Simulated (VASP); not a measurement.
# TePb (Fm-3m) in VASP: elastic constants with LDA

Aim: the elastic constants of TePb with LDA.

Everything below comes from runs of VASP 6.6.1. Logs are shortened: lines on timing, memory, paths and dates and some standing lists are left out, and cuts for length are marked.

### Step 1. The cell of the first run

Symmetry: Fm-3m, No. 225, cubic system. Conventional cell: a = 6.380 Å, b = 6.380 Å, c = 6.380 Å, α = 90.00°, β = 90.00°, γ = 90.00°. Te (site symmetry m-3m) has 6 Pb at 3.19 Å within 4.2 Å. Pb (site symmetry m-3m) has 6 Te at 3.19 Å within 4.2 Å.

### Step 2. Elastic constants, LDA

INCAR

```
PREC = Accurate ; ENCUT = 600
EDIFF = 1E-8 ; ISMEAR = 0
SIGMA = 0.01 ; LREAL = F
LASPH = T ; NELM = 80
ALGO = Normal ; ISIF = 3
LWAVE = F ; LCHARG = F
NBANDS = 17 ; IBRION = 6
NFREE = 2 ; POTIM = 0.015
NSW = 1
```

KPOINTS

```
Automatic mesh
0
Gamma
  10 10 10
```

POSCAR

```
TePb
1.0
    0.0000000000      3.1900229085      3.1900229085
    3.1900229085      0.0000000000      3.1900229085
    3.1900229085      3.1900229085      0.0000000000
Te Pb
1 1
Direct
    0.5000000000      0.5000000000      0.5000000000
    0.0000000000      0.0000000000      0.0000000000
```

Potentials or basis: VASP PAW LDA potentials, release 64 (Te, Pb_d).

Launch:

```bash
$ cat potpaw_LDA.64/Te/POTCAR potpaw_LDA.64/Pb_d/POTCAR > POTCAR
$ mpirun -np 1 vasp_std > vasp.out
```

OUTCAR:

```text
PREC = Accurate
   ENCUT = 600
   EDIFF = 1E-8
   ISMEAR = 0
   LREAL = F
   LASPH = T
   NELM = 80
   ISIF = 3
   IBRION = 6
   NFREE = 2
   POTIM = 0.015
   NSW = 1

 ion  position               nearest neighbor table
   1  0.500  0.500  0.500-   2 3.19   2 3.19   2 3.19   2 3.19   2 3.19   2 3.19
   2  0.000  0.000  0.000-   1 3.19   1 3.19   1 3.19   1 3.19   1 3.19   1 3.19

  LATTYP: Found a face centered cubic cell.
 ALAT       =     6.3800458170

  Lattice vectors:

 A1 = (   0.0000000000,   3.1900229085,   3.1900229085)
 A2 = (   3.1900229085,   0.0000000000,   3.1900229085)
 A3 = (   3.1900229085,   3.1900229085,   0.0000000000)

Analysis of symmetry for initial positions (statically):
=====================================================================
 Subroutine PRICEL returns:
 Original cell was already a primitive cell.

 Routine SETGRP: Setting up the symmetry group for a
 face centered cubic supercell.

 Subroutine GETGRP returns: Found 48 space group operations
 (whereof 48 operations were pure point group operations)
 out of a pool of 48 trial point group operations.

The static configuration has the point symmetry O_h .

Analysis of symmetry for dynamics (positions and initial velocities):
=====================================================================
 Subroutine PRICEL returns:
 Original cell was already a primitive cell.

 Routine SETGRP: Setting up the symmetry group for a
 face centered cubic supercell.

 Subroutine GETGRP returns: Found 48 space group operations
 (whereof 48 operations were pure point group operations)
 out of a pool of 48 trial point group operations.

The dynamic configuration has the point symmetry O_h .

 Subroutine INISYM returns: Found 48 space group operations
 (whereof 48 operations are pure point group operations),
 and found     1 'primitive' translations

----------------------------------------------------------------------------------------

                                     Primitive cell

  volume of cell :      64.9249

  direct lattice vectors                    reciprocal lattice vectors
     0.000000000  3.190022909  3.190022909    -0.156738686  0.156738686  0.156738686
     3.190022909  0.000000000  3.190022909     0.156738686 -0.156738686  0.156738686
     3.190022909  3.190022909  0.000000000     0.156738686  0.156738686 -0.156738686

  length of vectors
     4.511373661  4.511373661  4.511373661     0.271479368  0.271479368  0.271479368

  position of ions in fractional coordinates (direct lattice)
     0.500000000  0.500000000  0.500000000
     0.000000000  0.000000000  0.000000000

  ion indices of the primitive-cell ions
   primitive index   ion index
                 1           1
                 2           2

----------------------------------------------------------------------------------------

 KPOINTS: Automatic mesh

Automatic generation of k-mesh.
 Grid dimensions read from file:
 generate k-points for:   10   10   10

 Generating k-lattice:

  Cartesian coordinates                     Fractional coordinates (reciprocal lattice)
    -0.015673869  0.015673869  0.015673869     0.100000000  0.000000000  0.000000000
     0.015673869 -0.015673869  0.015673869     0.000000000  0.100000000  0.000000000
[... 103 lines left out ...]
  ext. energy  EPLUGINS =         0.00000000
  ---------------------------------------------------
  free energy    TOTEN  =        -8.77508718 eV

  energy without entropy =       -8.77508718  energy(sigma->0) =       -8.77508718

------------------------ aborting loop because EDIFF is reached ----------------------------------------

  FORCE on cell =-STRESS in cart. coord.  units (eV):
  Direction    XX          YY          ZZ          XY          YZ          ZX
  --------------------------------------------------------------------------------------
  -------------------------------------------------------------------------------------
  Total        0.0439341      0.0439341      0.0439341     -0.0000000      0.0000000     -0.0000000
  in kB        1.0841799      1.0841799      1.0841799     -0.0000000      0.0000000     -0.0000000
  external PRESSURE =       1.0841799 kB  Pullay stress =       0.0000000 kB
[... 89 lines left out ...]
  FREE ENERGIE OF THE ION-ELECTRON SYSTEM (eV)
  ---------------------------------------------------
  free  energy   TOTEN  =        -8.7676697177 eV

  energy  without entropy=       -8.7676697177  energy(sigma->0) =       -8.76766972

[... ionic steps 4 to 14 ...]

--------------------------------------- Ionic step       15  -------------------------------------------

 number of electron      19.9999999 magnetization

------------------------ aborting loop because EDIFF is reached ----------------------------------------
[... 67 lines left out ...]
--------------------------------------- Ionic step       17  -------------------------------------------

 number of electron      20.0000000 magnetization

 Free energy of the ion-electron system (eV)
  ---------------------------------------------------
  ext. energy  EPLUGINS =         0.00000000
  ---------------------------------------------------
  free energy    TOTEN  =        -8.77501324 eV

  energy without entropy =       -8.77501324  energy(sigma->0) =       -8.77501324

 E-fermi :   6.0372     XC(G=0):  -9.7431

 val. band max:        5.9312222751   @ k =   0.5000   0.0000   0.0000
 cond. band min:       6.4868986655   @ k =   0.5000   0.0000   0.0000
 fundamental gap:      0.5556763904
 Fermi energy:         6.0371883312

 k-point     1 :       0.0000    0.0000    0.0000
  band No.  band energies     occupation
      1     -10.8155      2.00000
      2     -10.8155      2.00000
      3     -10.7985      2.00000
      4     -10.7985      2.00000
      5     -10.7985      2.00000
      6      -6.4571      2.00000
[... 457 lines left out ...]
      4     -10.7753      2.00000
      5     -10.7741      2.00000
      6      -5.1082      2.00000
[... 9 lines left out ...]
     16      15.6004      0.00000
     17      16.0745      0.00000

 [... further k-points ...]

------------------------ aborting loop because EDIFF is reached ----------------------------------------

  FORCE on cell =-STRESS in cart. coord.  units (eV):
  Direction    XX          YY          ZZ          XY          YZ          ZX
  --------------------------------------------------------------------------------------
  -------------------------------------------------------------------------------------
  Total        0.0477515      0.0437891      0.0437891      0.0000000      0.0000000      0.0000000
  in kB        1.1783811      1.0806001      1.0806001      0.0000000      0.0000000      0.0000000
  external PRESSURE =       1.1131937 kB  Pullay stress =       0.0000000 kB
[... 17 lines left out ...]
  FREE ENERGIE OF THE ION-ELECTRON SYSTEM (eV)
  ---------------------------------------------------
  free  energy   TOTEN  =        -8.7750132414 eV

  energy  without entropy=       -8.7750132414  energy(sigma->0) =       -8.77501324

 INTERNAL STRAIN TENSORS FROM STRAINED CELLS
 ============================================

 INTERNAL STRAIN TENSOR FOR ION    1 for displacements in x,y,z  (eV/Angst):
          X           Y           Z          XY          YZ          ZX
  --------------------------------------------------------------------------------
  x    -0.00000    -0.00000     0.00000     0.00000    -0.00000     0.00000
  y     0.00000     0.00000    -0.00000    -0.00000     0.00000     0.00000
  z    -0.00000     0.00000     0.00000     0.00000    -0.00000    -0.00000

 INTERNAL STRAIN TENSORS FROM DISPLACED ATOMS
 ============================================

 INTERNAL STRAIN TENSOR FOR ION    1 for displacements in x,y,z  (eV/Angst):
          X           Y           Z          XY          YZ          ZX
  --------------------------------------------------------------------------------
  x     0.00000     0.00000     0.00000     0.00000     0.00000     0.00000
  y     0.00000     0.00000     0.00000     0.00000     0.00000     0.00000
  z     0.00000     0.00000     0.00000     0.00000     0.00000     0.00000

 INTERNAL STRAIN TENSOR FOR ION    2 for displacements in x,y,z  (eV/Angst):
          X           Y           Z          XY          YZ          ZX
  --------------------------------------------------------------------------------
  x     0.00000     0.00000     0.00000     0.00000     0.00000     0.00000
  y     0.00000     0.00000     0.00000     0.00000     0.00000     0.00000
  z     0.00000     0.00000     0.00000     0.00000     0.00000     0.00000

 Eigenvectors and eigenvalues of the dynamical matrix
 ----------------------------------------------------

   1 f  =    1.428146 THz     8.973305 2PiTHz   47.637816 cm-1     5.906334 meV
             X         Y         Z           dx          dy          dz
      3.190023  3.190023  3.190023     0.000000    0.785935    0.000000
      0.000000  0.000000  0.000000     0.000000   -0.618310    0.000000
[... 21 lines left out ...]
   6 f/i=    0.001740 THz     0.010931 2PiTHz    0.058030 cm-1     0.007195 meV
             X         Y         Z           dx          dy          dz
      3.190023  3.190023  3.190023     0.000000    0.000000   -0.618310
      0.000000  0.000000  0.000000     0.000000    0.000000   -0.785935

--------------------------------------------------------------------------------------------------------

 ELASTIC MODULI CONTR FROM IONIC RELAXATION (kBar)
 Direction    XX          YY          ZZ          XY          YZ          ZX
 --------------------------------------------------------------------------------
 XX           0.0000      0.0000      0.0000      0.0000      0.0000      0.0000
 YY           0.0000      0.0000      0.0000      0.0000      0.0000      0.0000
 ZZ           0.0000      0.0000      0.0000      0.0000      0.0000      0.0000
 XY           0.0000      0.0000      0.0000      0.0000      0.0000      0.0000
 YZ           0.0000      0.0000      0.0000      0.0000      0.0000      0.0000
 ZX           0.0000      0.0000      0.0000      0.0000      0.0000      0.0000
 --------------------------------------------------------------------------------

 TOTAL ELASTIC MODULI (kBar)
 Direction    XX          YY          ZZ          XY          YZ          ZX
 --------------------------------------------------------------------------------
 XX        1394.4330     45.6496     45.6496     -0.0000      0.0000      0.0000
 YY          45.6496   1394.4330     45.6496     -0.0000      0.0000     -0.0000
 ZZ          45.6496     45.6496   1394.4330      0.0000     -0.0000     -0.0000
 XY          -0.0000     -0.0000      0.0000    159.0675     -0.0000      0.0000
 YZ           0.0000      0.0000     -0.0000     -0.0000    159.0675      0.0000
 ZX           0.0000     -0.0000     -0.0000      0.0000      0.0000    159.0675
 --------------------------------------------------------------------------------
```

Wall time 12 min (1 thread of Intel Xeon 6975P-C (Granite Rapids), shared host); peak memory 0.66 GiB.

What came out:

```yaml
Elastic_constants_C11_C12_C44: 140, 5, 16 GPa
Voigt_bulk_modulus: 50 GPa
Highest_phonon_frequency_at_Γ_LO-TO_splitting_left_out: 48 cm⁻¹
```

Phonon frequencies in cm⁻¹ (negative: imaginary):
```csv
q point,frequencies
"(0.000, 0.000, 0.000)",0 0 0 48 48 48
```

Elastic tensor in Voigt notation (GPa, in the Cartesian axes of the cell as first typed):
```
140   5   5   0   0   0
  5 140   5   0   0   0
  5   5 140   0   0   0
  0   0   0  16   0   0
  0   0   0   0  16   0
  0   0   0   0   0  16
```

Clamped-ion elastic tensor (GPa):
```
140   5   5   0   0   0
  5 140   5   0   0   0
  5   5 140   0   0   0
  0   0   0  16   0   0
  0   0   0   0  16   0
  0   0   0   0   0  16
```

Note on the elastic constants: the cell is under a pressure of 0.11 GPa, the mean of the first three numbers on the first "in kB" line of OUTCAR. With IBRION = 6, VASP's tables follow a convention in which the nine constants of the upper-left block (C11, C12, …, C33) lack the cell's pressure, while stability, moduli and sound speeds follow from the slopes of stress against strain, which include it. So 0.11 GPa was added to those nine, and the others, such as C44, are unchanged. That makes C11 140 GPa in place of 139. The table in the OUTCAR excerpt is as VASP printed it.

Caveat: spin-orbit coupling is left out, which moves the levels of the heavy elements.
